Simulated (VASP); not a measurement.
# BiB in VASP: settings compared

Aim: see how the results for BiB move with the level of theory and the settings. Levels: PBE, r2SCAN. Tasks: single point.

Everything below comes from runs of VASP 6.6.1. Logs are shortened: lines on timing, memory, paths and dates and some standing lists are left out, and cuts for length are marked.

## (1) The cell of the first run

It takes space group Imm2 (No. 44, orthorhombic). Conventional cell: a = 3.786 Å, b = 3.978 Å, c = 5.490 Å, α = 90.00°, β = 90.00°, γ = 90.00°. B (site symmetry mm2) has 4 Bi at 2.35 to 2.40 Å within 3.1 Å. Bi (site symmetry mm2) has 4 B at 2.35 to 2.40 Å within 3.1 Å.

## (2) Single point, PBE (shear xy strain +5.0%)

INCAR

```
  PREC = Accurate
  ENCUT = 500
  EDIFF = 1E-6
  ISMEAR = -1
  SIGMA = 0.02
  LREAL = F
  LASPH = T
  NELM = 120
  ALGO = Normal
  ISIF = 2
  LWAVE = F
  LCHARG = T
  GGA = PE
  LELF = T
  LVHAR = T
  NBANDS = 16
  GGA_COMPAT = F
```

KPOINTS

```
Automatic mesh
0
Gamma
  8 8 8
```

POSCAR

```
BiB
1.0
    0.0679356431      2.7448744688      2.7448744688
    2.7448744688      0.0679356431      2.7448744688
    2.8128101119      2.8128101119      0.0000000000
B Bi
1 1
Direct
    0.0025687099      0.0025687099     -0.0025687099
    0.2474312901      0.2474312901      0.2525687099
```

Potentials or basis: VASP PAW PBE potentials, release 64 (B, Bi_d).

Started as:

```console
> cat potpaw_PBE.64/B/POTCAR potpaw_PBE.64/Bi_d/POTCAR > POTCAR
> mpirun -np 1 vasp_std > vasp.out
```

OUTCAR:

```text
PREC = Accurate
   ENCUT = 500
   EDIFF = 1E-6
   ISMEAR = -1
   LREAL = F
   LASPH = T
   NELM = 120
   ISIF = 2
   GGA = PE

 ion  position               nearest neighbor table
   1  0.003  0.003  0.997-   2 2.35   2 2.35   2 2.40   2 2.40
   2  0.247  0.247  0.253-   1 2.35   1 2.35   1 2.40   1 2.40

  LATTYP: Found a body centered orthorhombic cell.
 ALAT       =     3.7857631929
 B/A-ratio  =     1.0507562164
 C/A-ratio  =     1.4501036271

  Lattice vectors:

 A1 = (   2.7448744688,   0.0679356431,  -2.7448744688)
 A2 = (  -2.7448744688,  -0.0679356431,  -2.7448744688)
 A3 = (   0.0679356431,   2.7448744688,   2.7448744688)

Analysis of symmetry for initial positions (statically):
=====================================================================
 Subroutine PRICEL returns:
 Original cell was already a primitive cell.

 Routine SETGRP: Setting up the symmetry group for a
 body centered orthorhombic supercell.

 Subroutine GETGRP returns: Found  4 space group operations
 (whereof  4 operations were pure point group operations)
 out of a pool of  8 trial point group operations.

The static configuration has the point symmetry C_2v.

Analysis of symmetry for dynamics (positions and initial velocities):
=====================================================================
 Subroutine PRICEL returns:
 Original cell was already a primitive cell.

 Routine SETGRP: Setting up the symmetry group for a
 body centered orthorhombic supercell.

 Subroutine GETGRP returns: Found  4 space group operations
 (whereof  4 operations were pure point group operations)
 out of a pool of  8 trial point group operations.

The dynamic configuration has the point symmetry C_2v.

 Subroutine INISYM returns: Found  4 space group operations
 (whereof  4 operations are pure point group operations),
 and found     1 'primitive' translations

----------------------------------------------------------------------------------------

                                     Primitive cell

  volume of cell :      41.3363

[... 78 lines left out ...]
 SYSTEM =  unknown system
   PREC   = accura    normal or accurate (medium, high low for compatibility)
   ISTART =      0    job   : 0-new  1-cont  2-samecut
   ICHARG =      2    charge: 1-file 2-atom 10-const
   ISPIN  =      1    spin polarized calculation?
   LNONCOLLINEAR =      F non collinear calculations
   LSORBIT =      F    spin-orbit coupling
   LASPH  =      T    aspherical Exc in radial PAW
   ENCUT  =  500.0 eV  36.75 Ry    6.06 a.u.   7.08  7.08  7.25*2*pi/ulx,y,z
   NELM   =    120;   NELMIN=  2; NELMDL= -5     # of ELM steps
   EDIFF  = 0.1E-05   stopping-criterion for ELM
   LREAL  =      F    real-space projection
   EDIFFG = 0.1E-04   stopping-criterion for IOM
   NSW    =      0    number of steps for IOM
   IBRION =     -1    ionic relax: 0-MD 1-quasi-New 2-CG
   NFREE  =      0    steps in history (QN), initial steepest desc. (CG)
   ISIF   =      2    stress and relaxation
   ISYM   =      2    0-nonsym 1-usesym 2-fastsym
   POTIM  = 0.5000    time-step for ionic-motion
   TEBEG  =    0.0;   TEEND  =   0.0 temperature during run
   PSTRESS=    0.0 pullay stress
   NELECT =      18.0000    total number of electrons
   NUPDOWN=      -1.0000    fix difference up-down
   EMIN   =  10.00;   EMAX   =-10.00  energy-range for DOS
   EFERMI =   0.00;   METHOD = LEGACY
   ISMEAR =    -1;   SIGMA  =   0.02  broadening in eV -4-tet -1-fermi 0-gaus
   EFERMI_NEDOS =   21; number of points for ismear=-14 and -15
   IALGO  =     38    algorithm
   IMIX   =      4    mixing-type and parameters
     AMIX     =   0.40;   BMIX     =  1.00
     AMIX_MAG =   1.60;   BMIX_MAG =  1.00
  volume/ion in A,a.u.               =      20.67       139.48
  Fermi-wavevector in a.u.,A,eV,Ry     =   1.240857  2.344881 20.949260  1.539727
  Thomas-Fermi vector in A             =   2.375280
   LORBIT       =      0    0 simple, 1 ext, 2 COOP (PROOUT), +10 PAW based schemes
   GGA     = PE    functional components
   LHFCALC =     F    Hartree Fock is set to
   AEXX    =    0.0000 exact exchange contribution
   IVDW    =     0    specifies the selected vdW correction
   LEPSILON=     F    determine dielectric tensor
   LRPA    =     F    only Hartree local field effects (RPA)
 non-spin polarized calculation
  energy-cutoff  :      500.00
  volume of cell :       41.34
 maximum number of plane-waves:      1067
   NGX = 15   NGY = 15   NGZ = 15

 number of electron      18.0000001 magnetization

 Free energy of the ion-electron system (eV)
  ---------------------------------------------------
  ext. energy  EPLUGINS =         0.00000000
  ---------------------------------------------------
  free energy    TOTEN  =        -8.96516540 eV

  energy without entropy =       -8.96499524  energy(sigma->0) =       -8.96508032

 E-fermi :   7.2849     XC(G=0): -10.0300

 val. band max:        7.1043888506   @ k =   0.0000   0.0000   0.0000
 cond. band min:       7.3008848816   @ k =   0.0000   0.0000   0.0000
 fundamental gap:      0.1964960310
 Fermi energy:         7.2848893482

 k-point     1 :       0.0000    0.0000    0.0000
  band No.  band energies     occupation
      1     -15.9934      2.00000
      2     -15.9920      2.00000
      3     -15.9887      2.00000
      4     -15.9074      2.00000
      5     -15.9074      2.00000
      6      -7.0012      2.00000
[... 433 lines left out ...]
      3     -15.9634      2.00000
      4     -15.9155      2.00000
      5     -15.8965      2.00000
      6      -6.2531      2.00000
[... 8 lines left out ...]
     15      16.2957      0.00000
     16      17.7811      0.00000

 [... further k-points ...]

------------------------ aborting loop because EDIFF is reached ----------------------------------------

  FORCE on cell =-STRESS in cart. coord.  units (eV):
  Direction    XX          YY          ZZ          XY          YZ          ZX
  --------------------------------------------------------------------------------------
  -------------------------------------------------------------------------------------
  Total        0.3856822      0.3856822      0.3271502     -0.9752340      0.0000000      0.0000000
  in kB       14.9488845     14.9488845     12.6802075    -37.7996756      0.0000000      0.0000000
  external PRESSURE =      14.1926588 kB  Pullay stress =       0.0000000 kB

 VOLUME and BASIS-vectors are now :
 -----------------------------------------------------------------------------
  energy-cutoff  :      500.00
  volume of cell :       41.34
      direct lattice vectors                 reciprocal lattice vectors
     0.067935643  2.744874469  2.744874469    -0.186780510  0.186780510  0.182157693
     2.744874469  0.067935643  2.744874469     0.186780510 -0.186780510  0.182157693
     2.812810112  2.812810112  0.000000000     0.177758178  0.177758178 -0.182157693

 POSITION                                       TOTAL-FORCE (eV/Angst)
 -----------------------------------------------------------------------------------
      2.81281      2.81281      0.01410        -0.000000     -0.000000      0.029976
      1.40641      1.40641      1.35834         0.000000      0.000000     -0.029976
 -----------------------------------------------------------------------------------
    total drift:                                0.000012      0.000012      0.000446

  FREE ENERGIE OF THE ION-ELECTRON SYSTEM (eV)
  ---------------------------------------------------
  free  energy   TOTEN  =        -8.9651653992 eV

  energy  without entropy=       -8.9649952418  energy(sigma->0) =       -8.96508032
```

OSZICAR:

```text
N       E                     dE             d eps       ncg     rms          rms(c)
DAV:   1     0.132031100025E+03    0.13203E+03   -0.96026E+03  3048   0.129E+03
DAV:   2    -0.101443318587E+01   -0.13305E+03   -0.12835E+03  3304   0.339E+02
DAV:   3    -0.947746902881E+01   -0.84630E+01   -0.84266E+01  3880   0.843E+01
DAV:   4    -0.967534819434E+01   -0.19788E+00   -0.19785E+00  3952   0.141E+01
DAV:   5    -0.968207050523E+01   -0.67223E-02   -0.67221E-02  4232   0.228E+00    0.383E+00
DAV:   6    -0.898526988724E+01    0.69680E+00   -0.14179E+00  4000   0.826E+00    0.141E+00
DAV:   7    -0.896667638416E+01    0.18594E-01   -0.18043E-01  3592   0.210E+00    0.739E-01
DAV:   8    -0.896511830639E+01    0.15581E-02   -0.20666E-02  4144   0.141E+00    0.109E-01
DAV:   9    -0.896502655662E+01    0.91750E-04   -0.26752E-03  3920   0.565E-01    0.523E-02
DAV:  10    -0.896513288726E+01   -0.10633E-03   -0.32271E-04  3736   0.153E-01    0.252E-02
DAV:  11    -0.896516629230E+01   -0.33405E-04   -0.75436E-05  3760   0.872E-02    0.832E-03
DAV:  12    -0.896516539918E+01    0.89312E-06   -0.52798E-06  3880   0.186E-02
   1 F= -.89651654E+01 E0= -.89650803E+01  d E =-.170157E-03
```

stdout:

```text
POSCAR found type information on POSCAR B Bi
 POSCAR found :  2 types and       2 ions
 scaLAPACK will be used
 LDA part: xc-table for (Slater+PW92), standard interpolation
 POSCAR, INCAR and KPOINTS ok, starting setup
 FFT: planning ... GRIDC
 FFT: planning ... GRID_SOFT
 FFT: planning ... GRID
 WAVECAR not read
 entering main loop
```

Run time: 47 s. Hardware: 1 thread of Intel Xeon (Emerald Rapids), shared host; peak memory 0.2 GiB.

Results:

| Item | Value |
| --- | --- |
| Free energy | -8.9652 eV |
| Pressure | 1.4 GPa |
| Largest force | 0.030 eV/Å |
| Band gap on the k mesh | zero (filled and empty bands touch) |

Forces on the atoms (eV/Å):
```
B    0.000  0.000  0.030
Bi   0.000  0.000 -0.030
```

Stress tensor (GPa, compression positive):
```
 1.49 -3.78  0.00
-3.78  1.49  0.00
 0.00  0.00  1.27
```

Caveat: the cell differs from its parent crystal (shear xy strain +5.0%); the structure was generated, so it needn't be the stable form of BiB; spin-orbit coupling is left out, which moves the levels of the heavy elements.

## (3) Single point, r2SCAN (shear xy strain +5.0%)

POSCAR is that of step 2.

INCAR.step1

```
SYSTEM = BiB
  ALGO = Normal
  EDIFF = 1E-5
  ENCUT = 550
  GGA = PE
  GGA_COMPAT = .False.
  ISMEAR = -1
  LASPH = .True.
  LCHARG = .False.
  LREAL = .False.
  LWAVE = .True.
  NBANDS = 16
  NELM = 120
  PREC = Accurate
  SIGMA = 0.02
```

INCAR.step2

```
SYSTEM = BiB
  ALGO = Normal
  EDIFF = 1E-6
  ENCUT = 550
  GGA_COMPAT = .False.
  ISIF = 2
  ISMEAR = -1
  ISTART = 1
  LASPH = .True.
  LCHARG = .False.
  LMIXTAU = .True.
  LREAL = .False.
  LWAVE = .False.
  METAGGA = R2SCAN
  NBANDS = 16
  NELM = 120
  PREC = Accurate
  SIGMA = 0.02
```

KPOINTS

```
k-points
0
Gamma
  8 8 8
  0 0 0
```

Potentials or basis: VASP PAW PBE potentials, release 64 (B, Bi_d).

Started as:

```console
> cat potpaw_PBE.64/B/POTCAR potpaw_PBE.64/Bi_d/POTCAR > POTCAR
> cp INCAR.step1 INCAR
> mpirun -np 1 vasp_std > vasp.out
> cp INCAR.step2 INCAR
> mpirun -np 1 vasp_std > vasp.out
```

Wall time 7.1 min (1 thread of Intel Xeon 8481C, shared host); peak memory 0.21 GiB.

Results (log left out):

```
Free energy            : -64.2832 eV
Pressure               : 0.1 GPa
Band gap on the k mesh : 0.09 eV (least direct gap 0.13 eV)
```

Forces on the atoms (eV/Å):
```
B    0.000  0.000 -0.002
Bi   0.000  0.000  0.002
```

Stress tensor (GPa, compression positive):
```
 0.20 -3.97  0.00
-3.97  0.20  0.00
 0.00  0.00 -0.09
```

Levels at points of the mesh, in eV from the valence-band top:
```tsv
k point	band 5	band 6	band 7	band 8	band 9	band 10	band 11	band 12	band 13	band 14
(0.00, 0.00, 0.00)	-23.94	-15.01	-0.33	-0.21	0.00	0.13	2.46	2.88	3.08	6.64
(0.50, 0.00, 0.00)	-23.91	-12.66	-8.30	-2.07	-1.98	0.09	4.05	4.20	6.27	8.91
(0.50, 0.50, 0.00)	-23.91	-11.79	-8.53	-4.15	-3.52	0.45	1.38	8.85	9.06	9.16
(0.00, 0.00, 0.50)	-23.92	-12.93	-8.33	-1.82	-1.68	0.61	4.28	4.44	6.40	8.81
(0.50, 0.00, 0.50)	-23.90	-11.76	-8.53	-3.85	-3.85	0.84	0.97	8.47	9.05	9.47
```

Caveat: the cell differs from its parent crystal (shear xy strain +5.0%); the structure was generated, so it needn't be the stable form of BiB; the PAW data sets were made with another functional, which shifts forces and pressure a little; spin-orbit coupling is left out, which moves the levels of the heavy elements.

## (4) Single point, PBE (strain +1.3%)

INCAR

```
PREC = Accurate
ENCUT = 500
EDIFF = 1E-6
ISMEAR = -1
SIGMA = 0.02
LREAL = F
LASPH = T
NELM = 120
ALGO = Normal
ISIF = 2
LWAVE = F
LCHARG = F
GGA = PE
NBANDS = 16
GGA_COMPAT = F
```

KPOINTS

```
Automatic mesh
0
Gamma
  8 8 8
```

POSCAR

```
BiB
1.0
    0.0000000000      2.7808323243      2.7808323243
    2.7808323243      0.0000000000      2.7808323243
    2.7808323243      2.7808323243      0.0000000000
B Bi
1 1
Direct
    0.0000000000      0.0000000000      0.0000000000
    0.2500000000      0.2500000000      0.2500000000
```

Started as:

```console
> cat potpaw_PBE.64/B/POTCAR potpaw_PBE.64/Bi_d/POTCAR > POTCAR
> mpirun -np 1 vasp_std > vasp.out
```

It took 16 s on 1 thread of Intel Xeon (Emerald Rapids), shared host; peak memory 0.17 GiB.

It converged, with:

```yaml
Free_energy: -8.9881 eV
Pressure: -1.5 GPa
Band_gap_on_the_k_mesh: zero (filled and empty bands touch)
```

Levels at points of the mesh, in eV from the Fermi level:
```
           k point  band 5  band 6  band 7  band 8  band 9  band 10  band 11  band 12  band 13  band 14
(0.00, 0.00, 0.00)  -23.00  -13.85   -0.03   -0.02   -0.02    -0.02     2.73     2.73     2.73     6.10
(0.50, 0.00, 0.00)  -22.99  -11.91   -7.48   -1.55   -1.55     0.25     4.08     4.08     5.97     8.27
(0.50, 0.50, 0.00)  -22.98  -11.05   -7.65   -3.33   -3.33     0.88     0.96     8.19     8.35     8.35
```

Caveat: the cell differs from its parent crystal (strain +1.3%); the structure was generated, so it needn't be the stable form of BiB; spin-orbit coupling is left out, which moves the levels of the heavy elements.

## (5) Summary

| level | cell | cutoff (eV) | gap on the mesh (eV) | pressure (GPa) |
| --- | --- | --- | --- | --- |
| PBE | a = 3.882, b = 3.882, c = 3.978 Å, angles 59.2, 59.2, 58.4°, 2 atoms, shear xy strain +5.0% | 500 | none | 1.4 |
| r2SCAN | a = 3.882, b = 3.882, c = 3.978 Å, angles 59.2, 59.2, 58.4°, 2 atoms, shear xy strain +5.0% | 550 | 0.09 | 0.1 |
| PBE | a = 3.933 Å, angles 60.0°, 2 atoms, strain +1.3% | 500 | none | -1.5 |

Alike in all rows: task single point; potentials or basis VASP PAW PBE potentials, release 64 (B, Bi_d); no spin polarisation; k mesh 8 × 8 × 8; smearing fermi-dirac 0.02 eV.

Caveats: the structure was generated, so it needn't be the stable form of BiB; spin-orbit coupling is left out, which moves the levels of the heavy elements; the PAW data sets were made with another functional, which shifts forces and pressure a little (at least some runs).

Absolute energies hang on the potentials; compare differences alone.

The gap in the log of VASP goes by the Fermi energy; the results here count the filled bands.